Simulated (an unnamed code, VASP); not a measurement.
# Two plane-wave programs on Ta6S

```
Ta S
1.0
     6.57281    0.00000    0.00000
     0.00000    6.57281    0.00000
     0.00000    0.00000    6.57281
Ta S
6 1
Cartesian
  3.2864 3.2864 1.3821
  3.2864 3.2864 5.1907
  1.3821 3.2864 3.2864
  5.1907 3.2864 3.2864
  3.2864 1.3821 3.2864
  3.2864 5.1907 3.2864
  0.0000 0.0000 0.0000
```

Alike in both runs: functional PBE; k mesh 4 × 4 × 4; occupations gaussian, width 0.1 eV; no spin polarisation.

The unnamed code relaxed the structure, and its values are those at the end. VASP's run is a single point on that final structure, the one shown.

|  | VASP | unnamed code |
| --- | --- | --- |
| version | VASP 6.6.1 | unnamed code |
| potentials or method | VASP PAW PBE potentials, release 64 (Ta_pv, S), cutoff 520 eV | scalar-relativistic, plane waves, PAW |
| valence electrons in the cell | 72 | 84 |

```tsv
	VASP	unnamed code	unnamed code less VASP
gap on the k mesh at the Fermi level (eV)	none	none	-
pressure (GPa)	0.0	0.0	0.00
rms of the force components (eV/Å)	0.002	0.004	+0.0022
```

A gap of «none» marks a metal or a gap that the smearing closes. VASP's potentials hold 72 valence electrons a cell and the unnamed code's 84, so a difference there can come from the potentials and not from the codes.

Neither program's run includes spin-orbit coupling.

Run times:

|  | unnamed code | VASP |
| --- | --- | --- |
| wall time | 190 s | not given |
| run on | 1 thread | 1 core |
| processor | not recorded | AMD EPYC 7R13 |
| launch command | `dft run input.yaml --threads 1 --pin off --max-ram 2560MiB --backend cpu --events-out ev --progress --plain --runs-dir out` | `mpirun -np 1 vasp_std > vasp.out` |

Each time is that of a single run on a host shared with other jobs, which can slow it. The unnamed code's time covers its whole relaxation, of 14 steps. The unnamed code was a development build. These times show the scale of the cost.
